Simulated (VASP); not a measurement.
# Bi (R-3m) in VASP: notebook

Runs on Bi. Level: PBEsol. Tasks: single point.

All numbers are computed with VASP 6.6.1; they aren't measurements. Logs are shortened: lines on timing, memory, paths and dates and some standing lists are left out, and cuts for length are marked.

**1. The cell of the first run**

Symmetry: R-3m, No. 166, trigonal system. Conventional cell: a = 4.614 Å, b = 4.614 Å, c = 11.862 Å, α = 90.00°, β = 90.00°, γ = 120.00°. Within 4.1 Å of Bi (site symmetry 3m) lie 6 Bi at 3.10 to 3.56 Å.

**2. Single point, PBEsol (strain +0.015 along x and y, +0.000 along z)**

Contents of INCAR:

```
PREC = Accurate
ENCUT = 520
EDIFF = 1E-6
ISMEAR = 0
SIGMA = 0.15
LREAL = False
LASPH = True
NELM = 80
ALGO = Fast
ISIF = 2
LWAVE = False
LCHARG = False
GGA = PS
NBANDS = 22
```

Contents of KPOINTS:

```
Automatic mesh
0
Gamma
  12 12 12
```

Contents of POSCAR:

```
Bi
1.0
    2.3070946736      1.3320017308      3.9540000000
   -2.3070946736      1.3320017308      3.9540000000
    0.0000000000     -2.6640034616      3.9540000000
Bi
2
Direct
    0.2338900000      0.2338900000      0.2338900000
    0.7661100000      0.7661100000      0.7661100000
```

Potentials or basis: VASP PAW PBE potentials, release 64 (Bi_d).

On the command line:

```
> cat potpaw_PBE.64/Bi_d/POTCAR > POTCAR
> mpirun -np 1 vasp_std > vasp.out
```

OUTCAR:

```text
PREC = Accurate
   ENCUT = 520
   EDIFF = 1E-6
   ISMEAR = 0
   LREAL = False
   LASPH = True
   NELM = 80
   ISIF = 2
   GGA = PS

 ion  position               nearest neighbor table
   1  0.234  0.234  0.234-   2 3.10   2 3.10   2 3.10   2 3.56   2 3.56   2 3.56
   2  0.766  0.766  0.766-   1 3.10   1 3.10   1 3.10   1 3.56   1 3.56   1 3.56

  LATTYP: Found a trigonal (rhomboedric) cell.
 ALAT       =     4.7677070426
 COS(alpha) =     0.5316810784

  Lattice vectors:

 A1 = (   2.3070946736,   1.3320017308,   3.9540000000)
 A2 = (  -2.3070946736,   1.3320017308,   3.9540000000)
 A3 = (   0.0000000000,  -2.6640034616,   3.9540000000)

Analysis of symmetry for initial positions (statically):
=====================================================================
 Subroutine PRICEL returns:
 Original cell was already a primitive cell.

 Routine SETGRP: Setting up the symmetry group for a
 trigonal (rhombohedral) supercell.

 Subroutine GETGRP returns: Found 12 space group operations
 (whereof 12 operations were pure point group operations)
 out of a pool of 12 trial point group operations.

The static configuration has the point symmetry D_3d.

Analysis of symmetry for dynamics (positions and initial velocities):
=====================================================================
 Subroutine PRICEL returns:
 Original cell was already a primitive cell.

 Routine SETGRP: Setting up the symmetry group for a
 trigonal (rhombohedral) supercell.

 Subroutine GETGRP returns: Found 12 space group operations
 (whereof 12 operations were pure point group operations)
 out of a pool of 12 trial point group operations.

The dynamic configuration has the point symmetry D_3d.

 Subroutine INISYM returns: Found 12 space group operations
 (whereof 12 operations are pure point group operations),
 and found     1 'primitive' translations

----------------------------------------------------------------------------------------

                                     Primitive cell

  volume of cell :      72.9051

  direct lattice vectors                    reciprocal lattice vectors
     2.307094674  1.332001731  3.954000000     0.216722792  0.125124963  0.084302816
    -2.307094674  1.332001731  3.954000000    -0.216722792  0.125124963  0.084302816
     0.000000000 -2.664003462  3.954000000     0.000000000 -0.250249925  0.084302816

[... 78 lines left out ...]
   LNONCOLLINEAR =      F non collinear calculations
   LSORBIT =      F    spin-orbit coupling
   LASPH  =      T    aspherical Exc in radial PAW
   ENCUT  =  520.0 eV  38.22 Ry    6.18 a.u.   8.86  8.86  8.86*2*pi/ulx,y,z
   NELM   =     80;   NELMIN=  2; NELMDL= -5     # of ELM steps
   EDIFF  = 0.1E-05   stopping-criterion for ELM
   LREAL  =      F    real-space projection
   EDIFFG = 0.1E-04   stopping-criterion for IOM
   NSW    =      0    number of steps for IOM
   IBRION =     -1    ionic relax: 0-MD 1-quasi-New 2-CG
   NFREE  =      0    steps in history (QN), initial steepest desc. (CG)
   ISIF   =      2    stress and relaxation
   ISYM   =      2    0-nonsym 1-usesym 2-fastsym
   POTIM  = 0.5000    time-step for ionic-motion
   TEBEG  =    0.0;   TEEND  =   0.0 temperature during run
   PSTRESS=    0.0 pullay stress
   NELECT =      30.0000    total number of electrons
   NUPDOWN=      -1.0000    fix difference up-down
   EMIN   =  10.00;   EMAX   =-10.00  energy-range for DOS
   EFERMI =   0.00;   METHOD = LEGACY
   ISMEAR =     0;   SIGMA  =   0.15  broadening in eV -4-tet -1-fermi 0-gaus
   EFERMI_NEDOS =   21; number of points for ismear=-14 and -15
   IALGO  =     68    algorithm
   IMIX   =      4    mixing-type and parameters
     AMIX     =   0.40;   BMIX     =  1.00
     AMIX_MAG =   1.60;   BMIX_MAG =  1.00
  volume/ion in A,a.u.               =      36.45       245.99
  Fermi-wavevector in a.u.,A,eV,Ry     =   1.217669  2.301061 20.173597  1.482718
  Thomas-Fermi vector in A             =   2.352981
   LORBIT       =      0    0 simple, 1 ext, 2 COOP (PROOUT), +10 PAW based schemes
   GGA     = PS    functional components
   LHFCALC =     F    Hartree Fock is set to
   AEXX    =    0.0000 exact exchange contribution
   IVDW    =     0    specifies the selected vdW correction
   LEPSILON=     F    determine dielectric tensor
   LRPA    =     F    only Hartree local field effects (RPA)
 non-spin polarized calculation
 RMM-DIIS sequential band-by-band and
 Gauss-broadening in eV      SIGMA  =   0.15
  energy-cutoff  :      520.00
  volume of cell :       72.91
 maximum number of plane-waves:      1994
   NGX = 17   NGY = 17   NGZ = 17

 number of electron      30.0000001 magnetization

 Free energy of the ion-electron system (eV)
  ---------------------------------------------------
  ext. energy  EPLUGINS =         0.00000000
  ---------------------------------------------------
  free energy    TOTEN  =        -8.57918287 eV

  energy without entropy =       -8.57676298  energy(sigma->0) =       -8.57797293

 E-fermi :   5.7462     XC(G=0):  -9.5384

 val. band max:        5.7354510036   @ k =   0.4167   0.0833   0.0833
 cond. band min:       5.8095846321   @ k =   0.4167  -0.0000  -0.0000
 fundamental gap:      0.0741336285
 Fermi energy:         5.7461521736

 k-point     1 :       0.0000    0.0000    0.0000
  band No.  band energies     occupation
      1     -17.0305      2.00000
      2     -17.0305      2.00000
      3     -16.8946      2.00000
      4     -16.8946      2.00000
      5     -16.8770      2.00000
      6     -16.7297      2.00000
[... 589 lines left out ...]
     21      13.6392      0.00000
     22      15.7887      0.00000

 [... further k-points ...]

------------------------ aborting loop because EDIFF is reached ----------------------------------------

  FORCE on cell =-STRESS in cart. coord.  units (eV):
  Direction    XX          YY          ZZ          XY          YZ          ZX
  --------------------------------------------------------------------------------------
  -------------------------------------------------------------------------------------
  Total       -1.0375402     -1.0375402     -0.6820888      0.0000000      0.0000000      0.0000000
  in kB      -22.8011833    -22.8011833    -14.9897149      0.0000000      0.0000000      0.0000000
  external PRESSURE =     -20.1973605 kB  Pullay stress =       0.0000000 kB

 VOLUME and BASIS-vectors are now :
 -----------------------------------------------------------------------------
  energy-cutoff  :      520.00
  volume of cell :       72.91
      direct lattice vectors                 reciprocal lattice vectors
     2.307094674  1.332001731  3.954000000     0.216722792  0.125124963  0.084302816
    -2.307094674  1.332001731  3.954000000    -0.216722792  0.125124963  0.084302816
     0.000000000 -2.664003462  3.954000000     0.000000000 -0.250249925  0.084302816

 POSITION                                       TOTAL-FORCE (eV/Angst)
 -----------------------------------------------------------------------------------
      0.00000      0.00000      2.77440         0.000000     -0.000000      0.024072
      0.00000      0.00000      9.08760         0.000000      0.000000     -0.024072
 -----------------------------------------------------------------------------------
    total drift:                                0.000000     -0.000000      0.000000

  FREE ENERGIE OF THE ION-ELECTRON SYSTEM (eV)
  ---------------------------------------------------
  free  energy   TOTEN  =        -8.5791828733 eV

  energy  without entropy=       -8.5767629772  energy(sigma->0) =       -8.57797293
```

OSZICAR:

```text
N       E                     dE             d eps       ncg     rms          rms(c)
DAV:   1     0.304252016349E+03    0.30425E+03   -0.16161E+04  8322   0.162E+03
DAV:   2     0.172888326890E+02   -0.28696E+03   -0.27994E+03  8484   0.432E+02
DAV:   3    -0.768865440210E+01   -0.24977E+02   -0.24675E+02 10086   0.142E+02
DAV:   4    -0.855886266405E+01   -0.87021E+00   -0.86984E+00 10418   0.292E+01
DAV:   5    -0.859391729856E+01   -0.35055E-01   -0.35054E-01 11878   0.525E+00    0.105E+00
RMM:   6    -0.858289299663E+01    0.11024E-01   -0.16957E-02 10065   0.144E+00    0.623E-01
RMM:   7    -0.857881951385E+01    0.40735E-02   -0.17408E-02  9711   0.133E+00    0.111E-01
RMM:   8    -0.857902970824E+01   -0.21019E-03   -0.43836E-03 11552   0.712E-01    0.257E-02
RMM:   9    -0.857918437279E+01   -0.15466E-03   -0.16324E-03 14332   0.311E-01    0.321E-02
RMM:  10    -0.857921393807E+01   -0.29565E-04   -0.16507E-04 14094   0.102E-01    0.468E-02
RMM:  11    -0.857918748824E+01    0.26450E-04   -0.31782E-05 10146   0.582E-02    0.160E-02
RMM:  12    -0.857918321857E+01    0.42697E-05   -0.13894E-05 10784   0.417E-02    0.793E-03
RMM:  13    -0.857918287332E+01    0.34525E-06   -0.65644E-06  7663   0.206E-02
   1 F= -.85791829E+01 E0= -.85779729E+01  d E =-.241990E-02
```

stdout:

```text
POSCAR found type information on POSCAR Bi
 POSCAR found :  1 types and       2 ions
 scaLAPACK will be used
 -----------------------------------------------------------------------------
|                                                                             |
|                                                                             |
|     You enforced a specific xc type in the INCAR file but a different       |
|     I HOPE YOU KNOW WHAT YOU ARE DOING!                                     |
|                                                                             |
 -----------------------------------------------------------------------------

 LDA part: xc-table for (Slater+PW92), standard interpolation
 POSCAR, INCAR and KPOINTS ok, starting setup
 FFT: planning ... GRIDC
 FFT: planning ... GRID_SOFT
 FFT: planning ... GRID
 WAVECAR not read
 entering main loop
WARNING in EDDRMM: call to ZHEGV failed, returncode =   8  4     22
WARNING in EDDRMM: call to ZHEGV failed, returncode =   8  4     22
```

Wall time 1.9 min (1 thread of Intel Xeon 6975P-C (Granite Rapids), shared host); peak memory 0.37 GiB.

What came out:

* Free energy: -8.5792 eV
* Pressure: -2.0 GPa
* Largest force: 0.024 eV/Å
* Band gap on the k mesh: zero (bands 15 and 16 overlap by 0.18 eV)

Forces in eV/Å, atoms in the order of the input:
```
Bi   0.000  0.000  0.024
Bi   0.000  0.000 -0.024
```

Levels at points of the mesh, in eV from the Fermi level:
| k point | band 12 | band 13 | band 14 | band 15 | band 16 | band 17 | band 18 | band 19 |
| --- | --- | --- | --- | --- | --- | --- | --- | --- |
| (0.00, 0.00, 0.00) | -7.59 | -1.29 | -1.19 | -1.19 | 2.45 | 2.92 | 2.92 | 5.68 |
| (0.50, 0.00, 0.00) | -10.43 | -1.20 | -1.12 | -0.27 | -0.25 | 0.62 | 1.04 | 7.51 |
| (0.50, 0.50, 0.00) | -9.44 | -4.49 | -2.83 | -2.81 | 2.38 | 4.81 | 5.29 | 6.53 |
| (0.50, 0.50, 0.50) | -9.81 | -1.02 | -0.61 | -0.61 | 0.65 | 0.66 | 0.66 | 6.95 |

Caveat: the cell differs from its parent crystal (strain +0.015 along x and y, +0.000 along z); the PAW data sets were made with another functional, which shifts forces and pressure a little; spin-orbit coupling is left out, which moves the levels of the heavy elements.

**3. Single point, PBEsol (strain +0.030 along x and y, -0.015 along z)**

Contents of INCAR:

```
PREC     = Accurate       # precision mode
ENCUT    = 520            # plane-wave cutoff, eV
EDIFF    = 1E-6           # SCF threshold, eV
ISMEAR   = 0              # smearing method
SIGMA    = 0.15           # smearing width, eV
LREAL    = False          # projectors in reciprocal space
LASPH    = True           # aspherical terms in the spheres
NELM     = 100            # most SCF steps
ALGO     = Fast           # electronic algorithm
ISIF     = 2              # what is computed and relaxed
LWAVE    = False          # write WAVECAR
LCHARG   = True           # write CHGCAR
GGA      = PS             # functional
LELF     = True           # ELF
LVHAR    = True         
NBANDS   = 22             # bands
```

Contents of KPOINTS:

```
regular mesh
0
Gamma
  12 12 12
```

Contents of POSCAR:

```
Bi
1.0
    2.3411896687      1.3516864855      3.8946900000
   -2.3411896687      1.3516864855      3.8946900000
    0.0000000000     -2.7033729709      3.8946900000
Bi
2
Direct
    0.2338900000      0.2338900000      0.2338900000
    0.7661100000      0.7661100000      0.7661100000
```

Potentials or basis: VASP PAW PBE potentials, release 64 (Bi_d).

On the command line:

```
> cat potpaw_PBE.64/Bi_d/POTCAR > POTCAR
> mpirun -np 1 vasp_std > vasp.out
```

Run time: 2.1 min. Hardware: 1 thread of Intel Xeon 6975P-C (Granite Rapids), shared host; peak memory 0.37 GiB.

The run converged. Its results:

```
Free energy            : -8.5529 eV
Pressure               : -2.7 GPa
Largest force          : 0.016 eV/Å
Band gap on the k mesh : zero (bands 15 and 16 overlap by 0.15 eV)
```

Forces in eV/Å, atoms in the order of the input:
```
Bi   0.000  0.000  0.016
Bi   0.000  0.000 -0.016
```

Stress tensor (GPa, compression positive):
```
-3.28  0.00  0.00
 0.00 -3.28  0.00
 0.00  0.00 -1.62
```

Levels at points of the mesh, in eV from the Fermi level:
| k point | band 11 | band 12 | band 13 | band 14 | band 15 | band 16 | band 17 | band 18 | band 19 | band 20 |
| --- | --- | --- | --- | --- | --- | --- | --- | --- | --- | --- |
| (0.00, 0.00, 0.00) | -12.73 | -7.61 | -1.23 | -1.23 | -1.05 | 2.46 | 2.95 | 2.95 | 5.63 | 5.63 |
| (0.50, 0.00, 0.00) | -10.96 | -10.38 | -1.06 | -0.99 | -0.27 | -0.21 | 0.76 | 1.03 | 7.64 | 8.32 |
| (0.50, 0.50, 0.00) | -11.06 | -9.41 | -4.38 | -2.82 | -2.66 | 2.43 | 4.81 | 5.22 | 6.45 | 9.16 |
| (0.50, 0.50, 0.50) | -11.51 | -9.74 | -1.12 | -0.65 | -0.65 | 0.56 | 0.58 | 0.58 | 7.07 | 9.06 |

Caveat: the cell differs from its parent crystal (strain +0.030 along x and y, -0.015 along z); the PAW data sets were made with another functional, which shifts forces and pressure a little; spin-orbit coupling is left out, which moves the levels of the heavy elements.

The gap in the log of VASP goes by the Fermi energy; the results here count the filled bands.